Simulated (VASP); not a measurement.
# K in VASP: single point with PBE

Aim: the single point of K with PBE.

Everything below comes from runs of VASP 6.6.1. Logs are shortened: lines on timing, memory, paths and dates and some standing lists are left out, and cuts for length are marked.

## 1. The cell of the first run

The cell holds a molecule in a box, 1 atom: a = 15.000 Å, b = 15.500 Å, c = 16.000 Å, α = 90.00°, β = 90.00°, γ = 90.00°.

## 2. Single point, PBE, collinear spin

The input, INCAR:

```
ALGO     = Normal         # electronic algorithm
EDIFF    = 1E-6           # SCF threshold, eV
ENCUT    = 400            # plane-wave cutoff, eV
GGA      = PE             # functional
GGA_COMPAT= False        
ISIF     = 2              # what is computed and relaxed
ISMEAR   = 0              # smearing method
ISPIN    = 2              # spin polarisation
ISYM     = 0            
LASPH    = True           # aspherical terms in the spheres
LCHARG   = False          # write CHGCAR
LORBIT   = 11             # projections on sites
LREAL    = False          # projectors in reciprocal space
LWAVE    = False          # write WAVECAR
MAGMOM   = 1              # initial moments
NBANDS   = 14             # bands
NELM     = 200            # most SCF steps
NELMDL   = -8           
PREC     = Accurate       # precision mode
SIGMA    = 0.005          # smearing width, eV
```

The input, KPOINTS:

```
k-points
0
Gamma
  1 1 1
```

The input, POSCAR:

```
K
1.0
   15.0000000000      0.0000000000      0.0000000000
    0.0000000000     15.5000000000      0.0000000000
    0.0000000000      0.0000000000     16.0000000000
K
1
Direct
    0.5000000000      0.5000000000      0.5000000000
```

Potentials or basis: VASP PAW PBE potentials, release 64 (K_sv).

Run with:

```console
cat potpaw_PBE.64/K_sv/POTCAR > POTCAR
mpirun -np 1 vasp_gam > vasp.out
```

OUTCAR:

```text
EDIFF = 1E-6
   ENCUT = 400
   GGA = PE
   ISIF = 2
   ISMEAR = 0
   ISPIN = 2
   ISYM = 0
   LASPH = True
   LORBIT = 11
   LREAL = False
   NELM = 200
   NELMDL = -8
   PREC = Accurate

 ion  position               nearest neighbor table
   1  0.500  0.500  0.500-

IMPORTANT INFORMATION: All symmetrisations will be switched off!
NOSYMM: (Re-)initialisation of all symmetry stuff for point group C_1.

----------------------------------------------------------------------------------------

                                     Primitive cell

  volume of cell :    3720.0000

  direct lattice vectors                    reciprocal lattice vectors
    15.000000000  0.000000000  0.000000000     0.066666667  0.000000000  0.000000000
     0.000000000 15.500000000  0.000000000     0.000000000  0.064516129  0.000000000
     0.000000000  0.000000000 16.000000000     0.000000000  0.000000000  0.062500000

  length of vectors
    15.000000000 15.500000000 16.000000000     0.066666667  0.064516129  0.062500000

  position of ions in fractional coordinates (direct lattice)
     0.500000000  0.500000000  0.500000000

  ion indices of the primitive-cell ions
   primitive index   ion index
                 1           1

----------------------------------------------------------------------------------------

 KPOINTS: k-points

Automatic generation of k-mesh.
 Grid dimensions read from file:
 generate k-points for:    1    1    1

 Generating k-lattice:

  Cartesian coordinates                     Fractional coordinates (reciprocal lattice)
     0.066666667  0.000000000  0.000000000     1.000000000  0.000000000  0.000000000
     0.000000000  0.064516129  0.000000000     0.000000000  1.000000000  0.000000000
     0.000000000  0.000000000  0.062500000     0.000000000  0.000000000  1.000000000

  Length of vectors
     0.066666667  0.064516129  0.062500000

  Shift w.r.t. Gamma in fractional coordinates (k-lattice)
     0.000000000  0.000000000  0.000000000

 Subroutine IBZKPT returns following result:
 ===========================================

 Found      1 irreducible k-points:

 Following reciprocal coordinates:
            Coordinates               Weight
  0.000000  0.000000  0.000000      1.000000
   k-points           NKPTS =      1   k-points in BZ     NKDIM =      1   number of bands    NBANDS=     14
   number of dos      NEDOS =    301   number of ions     NIONS =      1
   total plane-waves  NPLWV = ******
   dimension x,y,z NGX =    98 NGY =  108 NGZ =  108
   dimension x,y,z NGXF=   196 NGYF=  216 NGZF=  216
   ions per type =               1
   NGX,Y,Z   is equivalent  to a cutoff of  10.86, 11.58, 11.22 a.u.
   NGXF,Y,Z  is equivalent  to a cutoff of  21.72, 23.17, 22.44 a.u.
 SYSTEM =  unknown system
   PREC   = accura    normal or accurate (medium, high low for compatibility)
   ISTART =      0    job   : 0-new  1-cont  2-samecut
   ICHARG =      2    charge: 1-file 2-atom 10-const
   ISPIN  =      2    spin polarized calculation?
   LNONCOLLINEAR =      F non collinear calculations
   LSORBIT =      F    spin-orbit coupling
   LASPH  =      T    aspherical Exc in radial PAW
   ENCUT  =  400.0 eV  29.40 Ry    5.42 a.u.  24.46 25.28 26.09*2*pi/ulx,y,z
   NELM   =    200;   NELMIN=  2; NELMDL= -8     # of ELM steps
   EDIFF  = 0.1E-05   stopping-criterion for ELM
   LREAL  =      F    real-space projection
   EDIFFG = 0.1E-04   stopping-criterion for IOM
   NSW    =      0    number of steps for IOM
   IBRION =     -1    ionic relax: 0-MD 1-quasi-New 2-CG
   NFREE  =      0    steps in history (QN), initial steepest desc. (CG)
   ISIF   =      2    stress and relaxation
   ISYM   =      0    0-nonsym 1-usesym 2-fastsym
   POTIM  = 0.5000    time-step for ionic-motion
   TEBEG  =    0.0;   TEEND  =   0.0 temperature during run
   PSTRESS=    0.0 pullay stress
   NELECT =       9.0000    total number of electrons
   NUPDOWN=      -1.0000    fix difference up-down
   EMIN   =  10.00;   EMAX   =-10.00  energy-range for DOS
   EFERMI =   0.00;   METHOD = LEGACY
   ISMEAR =     0;   SIGMA  =   0.01  broadening in eV -4-tet -1-fermi 0-gaus
   EFERMI_NEDOS =   21; number of points for ismear=-14 and -15
   IALGO  =     38    algorithm
   IMIX   =      4    mixing-type and parameters
     AMIX     =   0.40;   BMIX     =  1.00
     AMIX_MAG =   1.60;   BMIX_MAG =  1.00
  volume/ion in A,a.u.               =    3720.00     25103.80
  Fermi-wavevector in a.u.,A,eV,Ry     =   0.219773  0.415311  0.657165  0.048300
  Thomas-Fermi vector in A             =   0.999635
   LORBIT       =     11    0 simple, 1 ext, 2 COOP (PROOUT), +10 PAW based schemes
   GGA     = PE    functional components
   LHFCALC =     F    Hartree Fock is set to
   AEXX    =    0.0000 exact exchange contribution
   IVDW    =     0    specifies the selected vdW correction
   LEPSILON=     F    determine dielectric tensor
   LRPA    =     F    only Hartree local field effects (RPA)
 spin polarized calculation
 Gauss-broadening in eV      SIGMA  =   0.01
  energy-cutoff  :      400.00
  volume of cell :     3720.00
 maximum number of plane-waves:     33758
 NGX is ok and might be reduce to    98

 number of electron       9.0000000 magnetization       1.0000000

 Free energy of the ion-electron system (eV)
  ---------------------------------------------------
  ext. energy  EPLUGINS =         0.00000000
  ---------------------------------------------------
  free energy    TOTEN  =        -0.17796204 eV

  energy without entropy =       -0.17796204  energy(sigma->0) =       -0.17796204

 E-fermi :  -2.3957     XC(G=0):  -0.3846

 val. band max:       -2.4784767340   @ k =   0.0000   0.0000   0.0000
 cond. band min:      -1.4559429612   @ k =   0.0000   0.0000   0.0000
 fundamental gap:      1.0225337728
 Fermi energy:        -2.3957417224

 spin component 1

 k-point     1 :       0.0000    0.0000    0.0000
  band No.  band energies     occupation
      1     -35.2344      1.00000
      2     -18.7179      1.00000
      3     -18.7179      1.00000
      4     -18.7178      1.00000
      5      -2.4785      1.00000
      6      -0.8918      0.00000
      7      -0.8879      0.00000
      8      -0.8830      0.00000
      9      -0.2686      0.00000
     10      -0.0310      0.00000
     11      -0.0254      0.00000
     12       0.1415      0.00000
     13       0.1493      0.00000
     14       0.1552      0.00000
 Fermi energy:        -2.3957417224

 spin component 2

 k-point     1 :       0.0000    0.0000    0.0000
  band No.  band energies     occupation
      1     -35.1773      1.00000
      2     -18.6330      1.00000
      3     -18.6330      1.00000
      4     -18.6329      1.00000
      5      -1.4559      0.00000
      6       0.1459      0.00000
      7       0.3185      0.00000
      8       0.3339      0.00000
      9       0.3538      0.00000
     10       0.6409      0.00000
     11       0.6929      0.00000
     12       0.9005      0.00000
     13       0.9296      0.00000
     14       0.9348      0.00000

------------------------ aborting loop because EDIFF is reached ----------------------------------------

  FORCE on cell =-STRESS in cart. coord.  units (eV):
  Direction    XX          YY          ZZ          XY          YZ          ZX
  --------------------------------------------------------------------------------------
  -------------------------------------------------------------------------------------
  Total       -0.0109671     -0.0089478     -0.0077865      0.0000000      0.0000000      0.0000000
  in kB       -0.0047234     -0.0038537     -0.0033536      0.0000000      0.0000000      0.0000000
  external PRESSURE =      -0.0039769 kB  Pullay stress =       0.0000000 kB

 VOLUME and BASIS-vectors are now :
 -----------------------------------------------------------------------------
  energy-cutoff  :      400.00
  volume of cell :     3720.00
      direct lattice vectors                 reciprocal lattice vectors
    15.000000000  0.000000000  0.000000000     0.066666667  0.000000000  0.000000000
     0.000000000 15.500000000  0.000000000     0.000000000  0.064516129  0.000000000
     0.000000000  0.000000000 16.000000000     0.000000000  0.000000000  0.062500000

 POSITION                                       TOTAL-FORCE (eV/Angst)
 -----------------------------------------------------------------------------------
      7.50000      7.75000      8.00000        -0.000000     -0.000000      0.000000
 -----------------------------------------------------------------------------------
    total drift:                               -0.000000     -0.000000      0.000000

  FREE ENERGIE OF THE ION-ELECTRON SYSTEM (eV)
  ---------------------------------------------------
  free  energy   TOTEN  =        -0.1779620395 eV

  energy  without entropy=       -0.1779620395  energy(sigma->0) =       -0.17796204

 total charge

# of ion       s       p       d       tot
------------------------------------------
    1        1.990   5.535   0.000   7.524

 magnetization (x)

# of ion       s       p       d       tot
------------------------------------------
    1        0.045  -0.009   0.000   0.036
```

Wall time 9.9 min (1 thread of Intel Xeon (Emerald Rapids), shared host); peak memory 2.4 GiB.

What came out:

- Free energy: -0.1780 eV
- Gap between the frontier levels: 1.02 eV
- Net moment: 1.00 μB per cell
- Site moments: K +0.04 μB
- Valence electrons inside the program's atomic spheres: K 7.52

Levels at points of the mesh, in eV from the valence-band top:
Spin up:
```tsv
k point	band 3	band 4	band 5	band 6	band 7	band 8
(0.00, 0.00, 0.00)	-16.24	-16.24	0.00	1.59	1.59	1.60
```
Spin down:
```csv
k point,band 1,band 2,band 3,band 4,band 5,band 6,band 7,band 8
"(0.00, 0.00, 0.00)",-32.70,-16.15,-16.15,-16.15,1.02,2.62,2.80,2.81
```
